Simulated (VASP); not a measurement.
Here is a VASP 6.6.1 calculation.

Contents of INCAR:

```
  PREC = Accurate
  ENCUT = 520
  EDIFF = 1E-6
  ISMEAR = 0
  SIGMA = 0.1
  LREAL = F
  LASPH = T
  NELM = 100
  ALGO = Normal
  ISIF = 2
  LWAVE = F
  LCHARG = F
  GGA = PE
  NBANDS = 46
```

KPOINTS

```
Automatic mesh
0
Gamma
  4 4 1
```

File POSCAR:

```
CsGaCl2
1.0
    5.0373240141      0.0000000000      0.0000000000
   -2.1911893957      4.5979181512      0.0000000000
   -1.0934455569     -1.3409128363     15.1006643114
Cs Ga Cl
2 2 4
Direct
    0.2524253918      0.0048235127      0.7498813836
    0.7455287049      0.9931674193      0.2499966437
    0.7311396367      0.3496992470      0.5122550282
    0.7736076051      0.6557457565      0.9881235580
    0.5560472981      0.6203771465      0.6237668022
    0.0496867839      0.6005777317      0.1255090452
    0.9490926482      0.3896626619      0.8757113768
    0.4424719314      0.3859465244      0.3747561623
```

Potentials or basis: VASP PAW PBE potentials, release 64 (Cs_sv, Ga_d, Cl).

The run is started by

```bash
$ cat potpaw_PBE.64/Cs_sv/POTCAR potpaw_PBE.64/Ga_d/POTCAR potpaw_PBE.64/Cl/POTCAR > POTCAR
$ mpirun -np 1 vasp_std > vasp.out
```

Predict the band gap on the k mesh.

3.19 eV, indirect (least direct gap 3.29 eV).

What does it give for the largest force?

0.026 eV/Å.

Predict the pressure.

0.0 GPa.

Forces on the atoms (eV/Å):
```
Cs  -0.001  0.000 -0.004
Cs   0.000  0.001  0.003
Ga   0.017 -0.011  0.006
Ga  -0.014  0.012 -0.001
Cl  -0.010  0.004  0.006
Cl   0.013 -0.008  0.014
Cl   0.010 -0.005 -0.005
Cl  -0.016  0.008 -0.019
```

Caveat: spin-orbit coupling is left out, which moves the levels of the heavy elements. A k mesh can miss the band edges.

Time and hardware: the PBE single point behind this (8 atoms in its input) needed 1.7 min of wall time on one MPI rank of Intel Xeon 6975P-C (Granite Rapids). The host was shared with other jobs.
